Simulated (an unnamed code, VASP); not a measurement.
## Ta in VASP and in the unnamed code

INCAR

```
SYSTEM = Ta
PREC     = Accurate       ! precision mode
ENCUT    = 520            ! plane-wave cutoff, eV
EDIFF    = 1E-6           ! SCF threshold, eV
ISMEAR   = 0              ! smearing method
SIGMA    = 0.1            ! smearing width, eV
LREAL    = .False.        ! projectors in reciprocal space
LASPH    = .True.         ! aspherical terms in the spheres
NELM     = 60             ! most SCF steps
ALGO     = Normal         ! electronic algorithm
ISIF     = 2              ! what is computed and relaxed
LWAVE    = .False.        ! write WAVECAR
LCHARG   = .True.         ! write CHGCAR
GGA      = PE             ! functional
LELF     = .True.         ! ELF
LVHAR    = .True.       
NBANDS   = 18             ! bands
```

Contents of KPOINTS:

```
Automatic mesh
0
Gamma
  18 18 8
  0 0 0
```

The input POSCAR:

```
Ta
1.0
    3.0207955211      0.0000000000      0.0000000000
   -1.5103977605      2.6160856609      0.0000000000
    0.0000000000      0.0000000000      4.9158130365
Ta
2
Direct
    0.6666666700      0.3333333300      0.7500000000
    0.3333333300      0.6666666700      0.2500000000
```

Input for the unnamed code:

```yaml
crystal:
  lattice:
    - [3.0207955211, 0.0, 0.0]
    - [-1.5103977605, 2.6160856609, 0.0]
    - [0.0, 0.0, 4.9158130365]
  atoms:
    - { symbol: Ta, position: [0.66666667, 0.33333333, 0.75] }
    - { symbol: Ta, position: [0.33333333, 0.66666667, 0.25] }
basis:
  ecutwfc: 420
kpoints:
  mp_grid: { grid: [18, 18, 8] }
hamiltonian:
  xc: pbe
scf:
  occupations: { method: gaussian, width: 0.1 }
output:
  forces: true
  stress: true
  eigenvalues: true
  populations: true
```

Alike in both runs: task single point; functional PBE; k mesh 18 × 18 × 8; occupations gaussian, width 0.1 eV; no spin polarisation.

|  | VASP | unnamed code |
| --- | --- | --- |
| version | VASP 6.6.1 | unnamed code |
| potentials or method | VASP PAW PBE potentials, release 64 (Ta_pv) | scalar-relativistic, plane waves, PAW |
| plane-wave cutoff (eV) | 520 | 420 |
| valence electrons in the cell | 22 | 26 |

The unnamed code gave:

```
gap on the k mesh at the Fermi level (eV)                     : none
pressure (GPa)                                                : -6.5
traceless stress, the component that is largest in VASP (GPa) : 7.44
```

Q: What did VASP give for the same quantities?

A: gap on the k mesh at the Fermi level (eV): none; pressure (GPa): -6.5; traceless stress, the component that is largest in VASP (GPa): 7.46.

A gap of «none» marks a metal or a gap that the smearing closes. The functional is the same, so the differences come from potentials, cutoffs and numerics. VASP's potentials hold 22 valence electrons a cell and the unnamed code's 26, so a difference there can come from the potentials and not from the codes.

Spin-orbit coupling is off throughout.
